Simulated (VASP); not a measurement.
# NaSiPt3 (P1) in VASP: single point with PBE

Aim: the single point of NaSiPt3 with PBE.

All numbers are computed with VASP 6.6.1; they aren't measurements. Logs are shortened: lines on timing, memory, paths and dates and some standing lists are left out, and cuts for length are marked.

## 1. The cell of the first run

The typed cell holds 10 atoms: a = 5.539 Å, b = 5.630 Å, c = 5.803 Å, α = 89.54°, β = 89.62°, γ = 60.82°.

## 2. Single point, PBE

The input, INCAR:

```
SYSTEM = NaSiPt3
ALGO     = Normal         ! electronic algorithm
EDIFF    = 1E-6           ! SCF threshold, eV
ENCUT    = 400            ! plane-wave cutoff, eV
GGA      = PE             ! functional
GGA_COMPAT= .False.      
ISIF     = 2              ! what is computed and relaxed
ISMEAR   = -1             ! smearing method
LASPH    = .True.         ! aspherical terms in the spheres
LCHARG   = .False.        ! write CHGCAR
LREAL    = .False.        ! projectors in reciprocal space
LWAVE    = .False.        ! write WAVECAR
NBANDS   = 52             ! bands
NELM     = 120            ! most SCF steps
PREC     = Accurate       ! precision mode
SIGMA    = 0.05           ! smearing width, eV
```

The input, KPOINTS:

```
k-points
0
Gamma
  3 3 3
  0 0 0
```

The input, POSCAR:

```
NaSiPt3
1.0
    2.7817830000      4.7900370000      0.0187180000
   -2.8725500000      4.8424410000      0.0229700000
   -0.0042190000      0.0238820000      5.8025380000
Si Pt Na
2 6 2
Direct
    0.4242717916      0.2722494289      0.4993980067
    0.7146572372      0.6764206171      0.4918960745
    0.5507590895      0.4622454059      0.2143236484
    0.4872042215      0.9901235451      0.2055063446
    0.0264782706      0.5012892302      0.2269316920
    0.0158128123      0.4769772226      0.7558406078
    0.5134237366      0.9913194283      0.7816540154
    0.5078221611      0.4903651781      0.8015080464
    0.0156869651      0.9804821161     -0.0007512752
    1.0210048923      0.9681614730      0.5180879748
```

Potentials or basis: VASP PAW PBE potentials, release 64 (Si, Pt, Na_pv).

The run is started by

```console
cat potpaw_PBE.64/Si/POTCAR potpaw_PBE.64/Pt/POTCAR potpaw_PBE.64/Na_pv/POTCAR > POTCAR
mpirun -np 1 vasp_std > vasp.out
```

OUTCAR:

```text
SYSTEM = NaSiPt3
   EDIFF = 1E-6
   ENCUT = 400
   GGA = PE
   ISIF = 2
   ISMEAR = -1
   LASPH = .True.
   LREAL = .False.
   NELM = 120
   PREC = Accurate

 ion  position               nearest neighbor table
   1  0.424  0.272  0.499-   7 2.15   4 2.25   3 2.25   8 2.32   6 2.47   5 2.50  10 2.89   2 2.93

   2  0.715  0.676  0.492-   6 2.14   5 2.16   4 2.30   7 2.30   3 2.45   8 2.60  10 2.89   1 2.93

   3  0.551  0.462  0.214-   1 2.25   8 2.41   2 2.45   5 2.75   5 2.80   4 2.82   4 2.85   9 2.96
                             8 3.41
   4  0.487  0.990  0.206-   1 2.25   2 2.30   7 2.46   5 2.77   3 2.82   3 2.85   9 2.90   5 2.91
                             9 3.13   7 3.35
   5  0.026  0.501  0.227-   2 2.16   1 2.50   6 2.74   3 2.75   4 2.77   3 2.80   4 2.91   9 2.97
                             6 3.07  10 3.12
   6  0.016  0.477  0.756-   2 2.14   1 2.47   5 2.74   8 2.78   7 2.78   8 2.79   7 2.88   5 3.07
                            10 3.09   9 3.12
   7  0.513  0.991  0.782-   1 2.15   2 2.30   4 2.46   6 2.78   8 2.80   8 2.84   6 2.88   9 3.04
                             9 3.05  10 3.14   4 3.35
   8  0.508  0.490  0.802-   1 2.32   3 2.41   2 2.60   6 2.78   6 2.79   7 2.80   7 2.84   9 3.01
                             9 3.10   3 3.41
   9  0.016  0.980  0.999-  10 2.79   4 2.90   3 2.96   5 2.97   8 3.01   7 3.04   7 3.05   8 3.10
                             6 3.12   4 3.13
  10  0.021  0.968  0.518-   9 2.79   2 2.89   1 2.89   6 3.09   5 3.12   7 3.14

  LATTYP: Found a triclinic cell.
 ALAT       =     5.6303912796
 B/A-ratio  =     1.0042956432
 C/A-ratio  =     1.0305835584
 COS(alpha) =     0.0015171513
 COS(beta)  =     0.0079903279
 COS(gamma) =     0.5181381633

  Lattice vectors:

 A1 = (  -2.8725500000,   4.8424410000,   0.0229700000)
 A2 = (  -5.6543330000,   0.0524040000,   0.0042520000)
 A3 = (  -0.0042190000,   0.0238820000,   5.8025380000)

Analysis of symmetry for initial positions (statically):
=====================================================================
 Subroutine PRICEL returns:
 Original cell was already a primitive cell.

 Routine SETGRP: Setting up the symmetry group for a
 triclinic supercell.

 Subroutine GETGRP returns: Found  1 space group operations
 (whereof  1 operations were pure point group operations)
 out of a pool of  2 trial point group operations.

The static configuration has the point symmetry C_1 .

Analysis of symmetry for dynamics (positions and initial velocities):
=====================================================================
[... 123 lines left out ...]
   POTIM  = 0.5000    time-step for ionic-motion
   TEBEG  =    0.0;   TEEND  =   0.0 temperature during run
   PSTRESS=    0.0 pullay stress
   NELECT =      82.0000    total number of electrons
   NUPDOWN=      -1.0000    fix difference up-down
   EMIN   =  10.00;   EMAX   =-10.00  energy-range for DOS
   EFERMI =   0.00;   METHOD = LEGACY
   ISMEAR =    -1;   SIGMA  =   0.05  broadening in eV -4-tet -1-fermi 0-gaus
   EFERMI_NEDOS =   21; number of points for ismear=-14 and -15
   IALGO  =     38    algorithm
   IMIX   =      4    mixing-type and parameters
     AMIX     =   0.40;   BMIX     =  1.00
     AMIX_MAG =   1.60;   BMIX_MAG =  1.00
  volume/ion in A,a.u.               =      15.80       106.62
  Fermi-wavevector in a.u.,A,eV,Ry     =   1.315605  2.486133 23.549198  1.730817
  Thomas-Fermi vector in A             =   2.445776
   LORBIT       =      0    0 simple, 1 ext, 2 COOP (PROOUT), +10 PAW based schemes
   GGA     = PE    functional components
   LHFCALC =     F    Hartree Fock is set to
   AEXX    =    0.0000 exact exchange contribution
   IVDW    =     0    specifies the selected vdW correction
   LEPSILON=     F    determine dielectric tensor
   LRPA    =     F    only Hartree local field effects (RPA)
 non-spin polarized calculation
  energy-cutoff  :      400.00
  volume of cell :      158.00
 maximum number of plane-waves:      2890
   NGX = 19   NGY = 19   NGZ = 19

 number of electron      81.9999992 magnetization

 Free energy of the ion-electron system (eV)
  ---------------------------------------------------
  ext. energy  EPLUGINS =         0.00000000
  ---------------------------------------------------
  free energy    TOTEN  =       -53.25583719 eV

  energy without entropy =      -53.21395814  energy(sigma->0) =      -53.23489767

 E-fermi :   8.6205     XC(G=0): -11.7141

 val. band max:        8.6136341304   @ k =   0.3333  -0.0000   0.0000
 cond. band min:       8.6371817535   @ k =   0.3333   0.3333   0.0000
 fundamental gap:      0.0235476231
 Fermi energy:         8.6205189276

 k-point     1 :       0.0000    0.0000    0.0000
  band No.  band energies     occupation
      1     -15.3225      2.00000
      2     -15.2712      2.00000
      3     -15.2481      2.00000
      4     -14.7361      2.00000
      5     -14.6671      2.00000
      6     -14.6669      2.00000
[... 759 lines left out ...]
     51      14.7955      0.00000
     52      15.2095      0.00000

------------------------ aborting loop because EDIFF is reached ----------------------------------------

  FORCE on cell =-STRESS in cart. coord.  units (eV):
  Direction    XX          YY          ZZ          XY          YZ          ZX
  --------------------------------------------------------------------------------------
  -------------------------------------------------------------------------------------
  Total       14.3235719     10.8487032     34.2562004      0.3769433     -0.7818616      2.1654343
  in kB      145.2447319    110.0086620    347.3667510      3.8223028     -7.9282789     21.9580646
  external PRESSURE =     200.8733816 kB  Pullay stress =       0.0000000 kB

 VOLUME and BASIS-vectors are now :
 -----------------------------------------------------------------------------
  energy-cutoff  :      400.00
  volume of cell :      158.00
      direct lattice vectors                 reciprocal lattice vectors
     2.781783000  4.790037000  0.018718000     0.177832988  0.105492489 -0.000304883
    -2.872550000  4.842441000  0.022970000    -0.175909117  0.102160225 -0.000548372
    -0.004219000  0.023882000  5.802538000     0.000122697 -0.000744714  0.172341534

 POSITION                                       TOTAL-FORCE (eV/Angst)
 -----------------------------------------------------------------------------------
      0.39608      3.36256      2.91197        -2.165667      0.314719     -0.691022
      0.04289      6.71051      2.88316        -2.785826     -2.664679      0.032088
      0.20337      4.88167      1.26455        -0.453381      0.801355      2.766366
     -1.48975      7.13325      1.22432         0.679305     -0.257762      0.700554
     -1.36728      2.55971      1.32879         1.849216      0.567463     -1.799870
     -1.32934      2.40353      4.39705         1.718492      0.939984      2.276312
     -1.42268      7.27839      4.56796         1.398487     -1.107948      0.335313
      0.00067      4.82619      4.67155        -0.401431      0.865530     -3.491518
     -2.77706      4.84693      5.82099        -0.088221     -0.087017      0.114307
     -2.72485      4.80125      3.02886         0.249025      0.628355     -0.242531
 -----------------------------------------------------------------------------------
    total drift:                                0.000604      0.000739     -0.000192

  FREE ENERGIE OF THE ION-ELECTRON SYSTEM (eV)
  ---------------------------------------------------
  free  energy   TOTEN  =       -53.2558371930 eV

  energy  without entropy=      -53.2139581425  energy(sigma->0) =      -53.23489767
```

OSZICAR:

```text
N       E                     dE             d eps       ncg     rms          rms(c)
DAV:   1     0.607185302906E+03    0.60719E+03   -0.32869E+04  1456   0.140E+03
DAV:   2     0.734687036548E+00   -0.60645E+03   -0.56978E+03  1528   0.353E+02
DAV:   3    -0.547647156262E+02   -0.55499E+02   -0.51021E+02  1640   0.108E+02
DAV:   4    -0.570401604387E+02   -0.22754E+01   -0.22448E+01  1704   0.223E+01
DAV:   5    -0.571082513987E+02   -0.68091E-01   -0.67881E-01  1924   0.404E+00    0.299E+01
DAV:   6    -0.536721292274E+02    0.34361E+01   -0.17733E+01  1600   0.180E+01    0.134E+01
DAV:   7    -0.533981821292E+02    0.27395E+00   -0.17287E+00  1548   0.908E+00    0.758E+00
DAV:   8    -0.533196559840E+02    0.78526E-01   -0.74778E-01  1564   0.655E+00    0.315E+00
DAV:   9    -0.532560833118E+02    0.63573E-01   -0.14536E-01  1536   0.346E+00    0.556E-01
DAV:  10    -0.532561193548E+02   -0.36043E-04   -0.20989E-02  1764   0.717E-01    0.394E-01
DAV:  11    -0.532558731753E+02    0.24618E-03   -0.18394E-03  1584   0.314E-01    0.250E-01
DAV:  12    -0.532559068834E+02   -0.33708E-04   -0.79309E-04  1588   0.187E-01    0.822E-02
DAV:  13    -0.532558396327E+02    0.67251E-04   -0.25837E-04  1556   0.133E-01    0.241E-02
DAV:  14    -0.532558381173E+02    0.15154E-05   -0.37280E-05  1636   0.397E-02    0.121E-02
DAV:  15    -0.532558371930E+02    0.92432E-06   -0.62779E-06  1512   0.164E-02
   1 F= -.53255837E+02 E0= -.53234898E+02  d E =-.418791E-01
```

stdout:

```text
POSCAR found type information on POSCAR SiPtNa
 POSCAR found :  3 types and      10 ions
 scaLAPACK will be used
 LDA part: xc-table for (Slater+PW92), standard interpolation
 POSCAR, INCAR and KPOINTS ok, starting setup
 FFT: planning ... GRIDC
 FFT: planning ... GRID_SOFT
 FFT: planning ... GRID
 WAVECAR not read
 entering main loop
```

It took 2.4 min on 1 thread of Intel Xeon 8481C, shared host; peak memory 0.26 GiB.

Results:

- Free energy: -53.2558 eV
- Pressure: 20.1 GPa
- Largest force: 3.855 eV/Å
- Band gap on the k mesh: zero (bands 41 and 42 overlap by 1.30 eV)

Forces in eV/Å, atoms in the order of the input:
```
Si  -2.166  0.315 -0.691
Si  -2.786 -2.665  0.032
Pt  -0.453  0.801  2.766
Pt   0.679 -0.258  0.701
Pt   1.849  0.567 -1.800
Pt   1.718  0.940  2.276
Pt   1.398 -1.108  0.335
Pt  -0.401  0.866 -3.492
Na  -0.088 -0.087  0.114
Na   0.249  0.628 -0.243
```

Caveat: the k points lie up to 0.43 Å⁻¹ apart, too coarse for converged energies and pressures of a metal; spin-orbit coupling is left out, which moves the levels of the heavy elements; forces of over 1 eV/Å act on the atoms, so gaps and moduli don't describe the material at rest.

The gap in the log of VASP goes by the Fermi energy; the results here count the filled bands.